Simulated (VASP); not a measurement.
# ZnO (P6_3mc) in VASP: notebook, part 2 of 2

VASP 6.6.1. The steps go on from the part before.

## (4) Single point, PBE (biaxial strain in the a-b plane: -4.0 %, then relaxed in part)

The input, INCAR:

```
PREC = Accurate
ENCUT = 1340
EDIFF = 1E-6
ISMEAR = 0
SIGMA = 0.02
LREAL = False
LASPH = True
NELM = 120
ALGO = Normal
ISIF = 2
LWAVE = False
LCHARG = True
GGA = PE
LELF = True
LVHAR = True
NBANDS = 26
GGA_COMPAT = False
```

The input, KPOINTS:

```
Automatic mesh
0
Gamma
  12 12 6
```

The input, POSCAR:

```
ZnO
1.0
    3.1482151247      0.0000000000      0.0000000000
   -1.5741075623      2.7264342746      0.0000000000
    0.0000000000      0.0000000000      5.4828151201
Zn O
2 2
Direct
    0.6666666667      0.3333333333      0.5100107311
    0.3333333333      0.6666666667      0.0100107311
    0.6666666667      0.3333333333      0.8702992689
    0.3333333333      0.6666666667      0.3702992689
```

Potentials or basis: VASP PAW PBE potentials, release 64 (Zn, O_h).

On the command line:

```sh
cat potpaw_PBE.64/Zn/POTCAR potpaw_PBE.64/O_h/POTCAR > POTCAR
mpirun -np 1 vasp_std > vasp.out
```

OUTCAR:

```text
PREC = Accurate
   ENCUT = 1340
   EDIFF = 1E-6
   ISMEAR = 0
   LREAL = False
   LASPH = True
   NELM = 120
   ISIF = 2
   GGA = PE

 ion  position               nearest neighbor table
   1  0.667  0.333  0.510-   4 1.97   4 1.97   4 1.97   3 1.98
   2  0.333  0.667  0.010-   3 1.97   3 1.97   3 1.97   4 1.98
   3  0.667  0.333  0.870-   2 1.97   2 1.97   2 1.97   1 1.98
   4  0.333  0.667  0.370-   1 1.97   1 1.97   1 1.97   2 1.98

  LATTYP: Found a hexagonal cell.
 ALAT       =     3.1482151247
 C/A-ratio  =     1.7415630454

  Lattice vectors:

 A1 = (   3.1482151247,   0.0000000000,   0.0000000000)
 A2 = (  -1.5741075623,   2.7264342746,   0.0000000000)
 A3 = (   0.0000000000,   0.0000000000,   5.4828151201)

Analysis of symmetry for initial positions (statically):
=====================================================================
 Subroutine PRICEL returns:
 Original cell was already a primitive cell.

 Routine SETGRP: Setting up the symmetry group for a
 hexagonal supercell.

 Subroutine GETGRP returns: Found 12 space group operations
 (whereof  6 operations were pure point group operations)
 out of a pool of 24 trial point group operations.

The static configuration has the point symmetry C_3v.
 The point group associated with its full space group is C_6v.

Analysis of symmetry for dynamics (positions and initial velocities):
=====================================================================
 Subroutine PRICEL returns:
 Original cell was already a primitive cell.

 Routine SETGRP: Setting up the symmetry group for a
 hexagonal supercell.

 Subroutine GETGRP returns: Found 12 space group operations
 (whereof  6 operations were pure point group operations)
 out of a pool of 24 trial point group operations.

The dynamic configuration has the point symmetry C_3v.
 The point group associated with its full space group is C_6v.

[... 119 lines left out ...]
   IALGO  =     38    algorithm
   IMIX   =      4    mixing-type and parameters
     AMIX     =   0.40;   BMIX     =  1.00
     AMIX_MAG =   1.60;   BMIX_MAG =  1.00
  volume/ion in A,a.u.               =      11.77        79.40
  Fermi-wavevector in a.u.,A,eV,Ry     =   1.497228  2.829351 30.500073  2.241692
  Thomas-Fermi vector in A             =   2.609143
   LORBIT       =      0    0 simple, 1 ext, 2 COOP (PROOUT), +10 PAW based schemes
   GGA     = PE    functional components
   LHFCALC =     F    Hartree Fock is set to
   AEXX    =    0.0000 exact exchange contribution
   IVDW    =     0    specifies the selected vdW correction
   LEPSILON=     F    determine dielectric tensor
   LRPA    =     F    only Hartree local field effects (RPA)
 non-spin polarized calculation
 Gauss-broadening in eV      SIGMA  =   0.02
  energy-cutoff  :     1340.00
  volume of cell :       47.06
 maximum number of plane-waves:      5276
 NGX is ok and might be reduce to    40

 number of electron      36.0000000 magnetization

 Free energy of the ion-electron system (eV)
  ---------------------------------------------------
  ext. energy  EPLUGINS =         0.00000000
  ---------------------------------------------------
  free energy    TOTEN  =       -17.75435812 eV

  energy without entropy =      -17.75435812  energy(sigma->0) =      -17.75435812

 E-fermi :   1.8023     XC(G=0): -10.9907

 val. band max:        1.6652308881   @ k =   0.0000   0.0000   0.0000
 cond. band min:       2.3233202544   @ k =   0.0000   0.0000   0.0000
 fundamental gap:      0.6580893664
 Fermi energy:         1.8023248655

 k-point     1 :       0.0000    0.0000    0.0000
  band No.  band energies     occupation
      1     -16.5287      2.00000
      2     -15.8846      2.00000
      3      -4.4016      2.00000
      4      -4.2835      2.00000
      5      -4.0522      2.00000
      6      -4.0522      2.00000
[... 685 lines left out ...]
     25      15.1065      0.00000
     26      16.0832      0.00000

 [... further k-points ...]

------------------------ aborting loop because EDIFF is reached ----------------------------------------

  FORCE on cell =-STRESS in cart. coord.  units (eV):
  Direction    XX          YY          ZZ          XY          YZ          ZX
  --------------------------------------------------------------------------------------
  -------------------------------------------------------------------------------------
  Total        2.8829976      2.8829976      0.2833938      0.0000000      0.0000000      0.0000000
  in kB       98.1503458     98.1503458      9.6480135      0.0000000      0.0000000      0.0000000
  external PRESSURE =      68.6495683 kB  Pullay stress =       0.0000000 kB

 VOLUME and BASIS-vectors are now :
 -----------------------------------------------------------------------------
  energy-cutoff  :     1340.00
  volume of cell :       47.06
      direct lattice vectors                 reciprocal lattice vectors
     3.148215125  0.000000000  0.000000000     0.317640301  0.183389713  0.000000000
    -1.574107562  2.726434275  0.000000000     0.000000000  0.366779427  0.000000000
     0.000000000  0.000000000  5.482815120     0.000000000  0.000000000  0.182388058

 POSITION                                       TOTAL-FORCE (eV/Angst)
 -----------------------------------------------------------------------------------
      1.57411      0.90881      2.79629        -0.000000      0.000000      0.015372
     -0.00000      1.81762      0.05489         0.000000      0.000000      0.015372
      1.57411      0.90881      4.77169         0.000000     -0.000000     -0.015372
     -0.00000      1.81762      2.03028        -0.000000      0.000000     -0.015372
 -----------------------------------------------------------------------------------
    total drift:                               -0.000000      0.000000     -0.000905

  FREE ENERGIE OF THE ION-ELECTRON SYSTEM (eV)
  ---------------------------------------------------
  free  energy   TOTEN  =       -17.7543581157 eV

  energy  without entropy=      -17.7543581157  energy(sigma->0) =      -17.75435812
```

OSZICAR:

```text
N       E                     dE             d eps       ncg     rms          rms(c)
DAV:   1     0.444408061708E+03    0.44441E+03   -0.31417E+04  3976   0.382E+03
DAV:   2     0.577144994612E+02   -0.38669E+03   -0.36376E+03  4064   0.668E+02
DAV:   3    -0.165259446380E+02   -0.74240E+02   -0.71289E+02  4600   0.216E+02
DAV:   4    -0.209510641567E+02   -0.44251E+01   -0.43815E+01  4434   0.576E+01
DAV:   5    -0.209987637576E+02   -0.47700E-01   -0.47651E-01  4538   0.596E+00    0.151E+01
DAV:   6    -0.175659776431E+02    0.34328E+01   -0.60930E+00  6466   0.615E+01    0.908E+00
DAV:   7    -0.178036392549E+02   -0.23766E+00   -0.31582E+00  4534   0.171E+01    0.555E+00
DAV:   8    -0.178010320238E+02    0.26072E-02   -0.55242E-01  5454   0.723E+00    0.187E+00
DAV:   9    -0.177524728165E+02    0.48559E-01   -0.98015E-02  5794   0.588E+00    0.444E-01
DAV:  10    -0.177541629612E+02   -0.16901E-02   -0.42808E-02  4070   0.169E+00    0.111E-01
DAV:  11    -0.177543821062E+02   -0.21914E-03   -0.14885E-03  4806   0.778E-01    0.419E-02
DAV:  12    -0.177543499362E+02    0.32170E-04   -0.35549E-04  4798   0.555E-01    0.104E-02
DAV:  13    -0.177543619971E+02   -0.12061E-04   -0.37221E-05  4416   0.651E-02    0.195E-02
DAV:  14    -0.177543583874E+02    0.36096E-05   -0.87327E-06  4626   0.310E-02    0.483E-03
DAV:  15    -0.177543581157E+02    0.27168E-06   -0.12460E-06  3000   0.127E-02
   1 F= -.17754358E+02 E0= -.17754358E+02  d E =-.102513E-24
```

It took 5.7 min on 1 thread of AMD EPYC 7R43 (Zen 3), shared host; peak memory 0.5 GiB.

Results:

| Quantity | Value |
| --- | --- |
| Free energy | -17.7544 eV |
| Pressure | 6.9 GPa |
| Largest force | 0.015 eV/Å |
| Band gap on the k mesh | 0.66 eV |

Forces on the atoms (eV/Å):
```
Zn   0.000  0.000  0.015
Zn   0.000  0.000  0.015
O    0.000  0.000 -0.015
O    0.000  0.000 -0.015
```

Stress tensor (GPa, compression positive):
```
9.82 0.00 0.00
0.00 9.82 0.00
0.00 0.00 0.96
```

Levels at points of the mesh, in eV from the valence-band top:
| k point | band 15 | band 16 | band 17 | band 18 | band 19 | band 20 | band 21 | band 22 |
| --- | --- | --- | --- | --- | --- | --- | --- | --- |
| (0.00, 0.00, 0.00) | -0.78 | -0.22 | 0.00 | 0.00 | 0.66 | 5.58 | 7.61 | 12.77 |
| (0.50, 0.00, 0.00) | -2.93 | -2.12 | -1.55 | -0.71 | 5.82 | 6.87 | 6.95 | 8.89 |
| (0.00, 0.00, 0.50) | -0.39 | -0.39 | -0.39 | -0.39 | 3.35 | 3.35 | 9.73 | 9.73 |
| (0.50, 0.00, 0.50) | -1.71 | -1.71 | -1.38 | -1.38 | 5.50 | 5.50 | 8.47 | 8.47 |

Caveat: the cell differs from its parent crystal (biaxial strain in the a-b plane: -4.0 %, then relaxed in part); the stress differs along the axes, from 1 to 10 GPa; semilocal functionals underestimate gaps, and a narrow one can read as zero.

## (5) Relaxation of cell and atoms, PBE

The input, INCAR:

```
ALGO     = Normal         # electronic algorithm
EDIFF    = 1E-6           # SCF threshold, eV
EDIFFG   = -0.015         # ionic threshold
ENCUT    = 600            # plane-wave cutoff, eV
GGA      = PE             # functional
IBRION   = 2              # ionic algorithm
ISIF     = 3              # what is computed and relaxed
ISMEAR   = 0              # smearing method
KPAR     = 4            
LASPH    = True           # aspherical terms in the spheres
LCHARG   = False          # write CHGCAR
LREAL    = Auto         
LWAVE    = False          # write WAVECAR
NELM     = 80             # most SCF steps
NSW      = 80             # ionic steps
PREC     = Accurate       # precision mode
SIGMA    = 0.1            # smearing width, eV
```

The input, KPOINTS:

```
k-points
0
Gamma
  6 6 6
```

The input, POSCAR:

```
ZnO
1.0
    0.0000000000      0.0000000000      5.2932331633
    6.5587815506     -0.0000000001      0.0000000000
   -3.2793907752      5.6800714407      0.0000000000
Zn O
8 8
Direct
    0.5006044115      0.3333333333      0.1666666667
    0.5006044115      0.3333333333      0.6666666667
    0.5006044115      0.8333333333      0.1666666667
    0.5006044115      0.8333333333      0.6666666667
    0.0006044115      0.1666666667      0.3333333333
    0.0006044115      0.1666666667      0.8333333333
    0.0006044115      0.6666666667      0.3333333333
    0.0006044115      0.6666666667      0.8333333333
    0.8797055885      0.3333333333      0.1666666667
    0.8797055885      0.3333333333      0.6666666667
    0.8797055885      0.8333333333      0.1666666667
    0.8797055885      0.8333333333      0.6666666667
    0.3797055885      0.1666666667      0.3333333333
    0.3797055885      0.1666666667      0.8333333333
    0.3797055885      0.6666666667      0.3333333333
    0.3797055885      0.6666666667      0.8333333333
```

Potentials or basis: VASP PAW PBE potentials, release 64 (Zn, O).

On the command line:

```sh
cat potpaw_PBE.64/Zn/POTCAR potpaw_PBE.64/O/POTCAR > POTCAR
mpirun -np 4 vasp_std > vasp.out
```

OUTCAR:

```text
EDIFF = 1E-6
   EDIFFG = -0.015
   ENCUT = 600
   GGA = PE
   IBRION = 2
   ISIF = 3
   ISMEAR = 0
   LASPH = True
   LREAL = Auto
   NELM = 80
   NSW = 80
   PREC = Accurate

 ion  position               nearest neighbor table
   1  0.501  0.333  0.167-  13 2.00  14 2.00  15 2.00   9 2.01
   2  0.501  0.333  0.667-  14 2.00  13 2.00  16 2.00  10 2.01
   3  0.501  0.833  0.167-  15 2.00  16 2.00  13 2.00  11 2.01
   4  0.501  0.833  0.667-  16 2.00  15 2.00  14 2.00  12 2.01
   5  0.001  0.167  0.333-   9 2.00  10 2.00  11 2.00  13 2.01
   6  0.001  0.167  0.833-  10 2.00   9 2.00  12 2.00  14 2.01
[... 8 lines left out ...]
  15  0.380  0.667  0.333-   3 2.00   4 2.00   1 2.00   7 2.01
  16  0.380  0.667  0.833-   4 2.00   3 2.00   2 2.00   8 2.01
[... 7 lines left out ...]
 A1 = (   6.5587815506,  -0.0000000001,   0.0000000000)
 A2 = (  -3.2793907752,   5.6800714407,   0.0000000000)
 A3 = (   0.0000000000,   0.0000000000,   5.2932331633)
[... 310 lines left out ...]
  free energy    TOTEN  =       -71.46279924 eV

  energy without entropy =      -71.46279924  energy(sigma->0) =      -71.46279924

 E-fermi :   1.2096     XC(G=0): -10.6955

 val. band max:        0.8445045262   @ k =   0.0000   0.0000   0.0000
 cond. band min:       1.5645801085   @ k =   0.0000   0.0000   0.0000
 fundamental gap:      0.7200755823
 Fermi energy:         1.2096218086

 k-point     1 :       0.0000    0.0000    0.0000
  band No.  band energies     occupation
      1     -16.9304      2.00000
      2     -16.3017      2.00000
      3     -16.3017      2.00000
      4     -16.3017      2.00000
      5     -16.2714      2.00000
      6     -16.0996      2.00000
[... 2077 lines left out ...]
     83       9.6325      0.00000
     84       9.6325      0.00000

 [... further k-points ...]

 [bands above 84 left out]

------------------------ aborting loop because EDIFF is reached ----------------------------------------

  FORCE on cell =-STRESS in cart. coord.  units (eV):
  Direction    XX          YY          ZZ          XY          YZ          ZX
  --------------------------------------------------------------------------------------
  -------------------------------------------------------------------------------------
  Total       -0.0046797     -0.0046797     -0.0181928     -0.0000000     -0.0000000      0.0000000
  in kB       -0.0378041     -0.0378041     -0.1469685     -0.0000000     -0.0000000      0.0000000
  external PRESSURE =      -0.0741923 kB  Pullay stress =       0.0000000 kB
[... 31 lines left out ...]
  FREE ENERGIE OF THE ION-ELECTRON SYSTEM (eV)
  ---------------------------------------------------
  free  energy   TOTEN  =       -71.4627992425 eV

  energy  without entropy=      -71.4627992407  energy(sigma->0) =      -71.46279924

 reached required accuracy - stopping structural energy minimisation
```

OSZICAR:

```text
N       E                     dE             d eps       ncg     rms          rms(c)
DAV:   1     0.191811125657E+04    0.19181E+04   -0.72026E+04  4822   0.266E+03
[... 27 lines left out ...]
       N       E                     dE             d eps       ncg     rms          rms(c)
DAV:   1    -0.714727587544E+02   -0.10476E-01   -0.15014E-01  5858   0.395E+00    0.732E-01
DAV:   2    -0.714638572243E+02    0.89015E-02   -0.34931E-02  5874   0.204E+00    0.260E-01
DAV:   3    -0.714630837995E+02    0.77342E-03   -0.59693E-04  6170   0.393E-01    0.147E-01
DAV:   4    -0.714627939288E+02    0.28987E-03   -0.38524E-04  6936   0.165E-01    0.145E-02
DAV:   5    -0.714627998977E+02   -0.59689E-05   -0.10565E-04  5606   0.601E-02    0.773E-03
DAV:   6    -0.714627992425E+02    0.65513E-06   -0.52200E-06  4598   0.314E-02
   3 F= -.71462799E+02 E0= -.71462799E+02  d E =-.263252E-02
```

CONTCAR:

```text
ZnO
   1.00000000000000
     0.0000000000000000   -0.0000000000000000    5.3032235725862416
     6.5713997769584802   -0.0000000001001626    0.0000000000000000
    -3.2856998883790220    5.6909991452769830    0.0000000000000000
  Zn              O
     8     8
Direct
     0.5006174355022677    0.3333333332999970    0.1666666667000030
     0.5006174355022677    0.3333333332999970    0.6666666667000030
     0.5006174355022677    0.8333333332999970    0.1666666667000030
     0.5006174355022677    0.8333333332999970    0.6666666667000030
     0.0006174355022677    0.1666666667000030    0.3333333332999970
     0.0006174355022677    0.1666666667000030    0.8333333332999970
[... 8 lines left out ...]
     0.3796925644977339    0.6666666667000030    0.3333333332999970
     0.3796925644977339    0.6666666667000030    0.8333333332999970

  0.00000000E+00  0.00000000E+00  0.00000000E+00
  0.00000000E+00  0.00000000E+00  0.00000000E+00
  0.00000000E+00  0.00000000E+00  0.00000000E+00
  0.00000000E+00  0.00000000E+00  0.00000000E+00
  0.00000000E+00  0.00000000E+00  0.00000000E+00
  0.00000000E+00  0.00000000E+00  0.00000000E+00
[... 8 lines left out ...]
  0.00000000E+00  0.00000000E+00  0.00000000E+00
  0.00000000E+00  0.00000000E+00  0.00000000E+00
```

Wall time 15 min (4 MPI ranks of Oxide Virtual Turin-like, shared host); peak memory 0.58 GiB.

What came out:

* Free energy: -71.4628 eV
* Relaxed volume: 12.40 Å³/atom
* Relaxed cell: a = 5.303 Å, b = 6.571 Å, c = 6.571 Å, α = 120.00°, β = 90.00°, γ = 90.00°
* Space group after relaxing (to 0.1 Å): P6_3mc (No. 186)
* Energy gained by relaxing: 0.2 meV/atom
* Ionic steps: 3
* Pressure after relaxing: 0.0 GPa
* Band gap on the k mesh: 0.72 eV

The path:
```csv
step,energy change (eV),largest force (eV/Å),pressure (GPa),volume (Å³)
1,0.0000,0.0021,0.74,197.20
2,-0.0021,0.0004,-0.33,198.83
3,-0.0026,0.0008,-0.01,198.33
```

Final structure:
```yaml
crystal:
  lattice:
    - [0.00000, 0.00000, 5.30322]
    - [6.57140, 0.00000, 0.00000]
    - [-3.28570, 5.69100, 0.00000]
  atoms:
    - { symbol: Zn, position: [0.50062, 0.33333, 0.16667] }
    - { symbol: Zn, position: [0.50062, 0.33333, 0.66667] }
    - { symbol: Zn, position: [0.50062, 0.83333, 0.16667] }
    - { symbol: Zn, position: [0.50062, 0.83333, 0.66667] }
    - { symbol: Zn, position: [0.00062, 0.16667, 0.33333] }
    - { symbol: Zn, position: [0.00062, 0.16667, 0.83333] }
    - { symbol: Zn, position: [0.00062, 0.66667, 0.33333] }
    - { symbol: Zn, position: [0.00062, 0.66667, 0.83333] }
    - { symbol: O, position: [0.87969, 0.33333, 0.16667] }
    - { symbol: O, position: [0.87969, 0.33333, 0.66667] }
    - { symbol: O, position: [0.87969, 0.83333, 0.16667] }
    - { symbol: O, position: [0.87969, 0.83333, 0.66667] }
    - { symbol: O, position: [0.37969, 0.16667, 0.33333] }
    - { symbol: O, position: [0.37969, 0.16667, 0.83333] }
    - { symbol: O, position: [0.37969, 0.66667, 0.33333] }
    - { symbol: O, position: [0.37969, 0.66667, 0.83333] }
```

Levels at points of the mesh, in eV from the valence-band top:
```csv
k point,band 70,band 71,band 72,band 73,band 74,band 75
"(0.00, 0.00, 0.00)",-0.08,0.00,0.00,0.72,5.07,5.60
"(0.50, 0.00, 0.00)",-0.37,-0.37,-0.37,3.35,3.35,5.63
"(0.00, 0.50, 0.00)",-0.48,-0.37,-0.37,3.16,3.16,5.71
"(0.50, 0.50, 0.00)",-0.88,-0.88,-0.88,4.66,4.66,4.66
```

Caveat: semilocal functionals underestimate gaps, and a narrow one can read as zero.

## (6) The runs side by side

```csv
task,potentials or basis,cell,k mesh,cutoff (eV),smearing,gap on the mesh (eV),pressure (GPa),largest force (eV/Å)
single point,"VASP PAW PBE potentials, release 64 (Zn, O_h)","a = 3.214, b = 3.214, c = 5.390 Å, angles 90.0, 90.0, 120.0°, 4 atoms, atomic positions A",12 × 12 × 6,1340,gaussian 0.02 eV,0.70,3.7,0.01
single point,"VASP PAW PBE potentials, release 64 (Zn, O)","a = 5.293, b = 6.559, c = 6.559 Å, angles 120.0, 90.0, 90.0°, 16 atoms, atomic positions B",4 × 4 × 4,520,gaussian 0.01 eV,0.73,0.9,-
single point,"VASP PAW PBE potentials, release 64 (Zn, O_h)","a = 3.148, b = 3.148, c = 5.483 Å, angles 90.0, 90.0, 120.0°, 4 atoms, atomic positions C",12 × 12 × 6,1340,gaussian 0.02 eV,0.66,6.9,0.02
relaxation of cell and atoms,"VASP PAW PBE potentials, release 64 (Zn, O)","relaxed from a = 5.293, b = 6.559, c = 6.559 Å, angles 120.0, 90.0, 90.0°, 16 atoms, atomic positions B",6 × 6 × 6,600,gaussian 0.1 eV,0.72,0.0,-
```

Alike in all rows: level PBE; no spin polarisation.

Caveats: semilocal functionals underestimate gaps, and a narrow one can read as zero; the cell stands under pressure (at least some runs); the stress differs along the axes, from 1 to 10 GPa (at least some runs).

Total energies depend on the potentials used, so only differences within one code and one set of settings carry meaning.
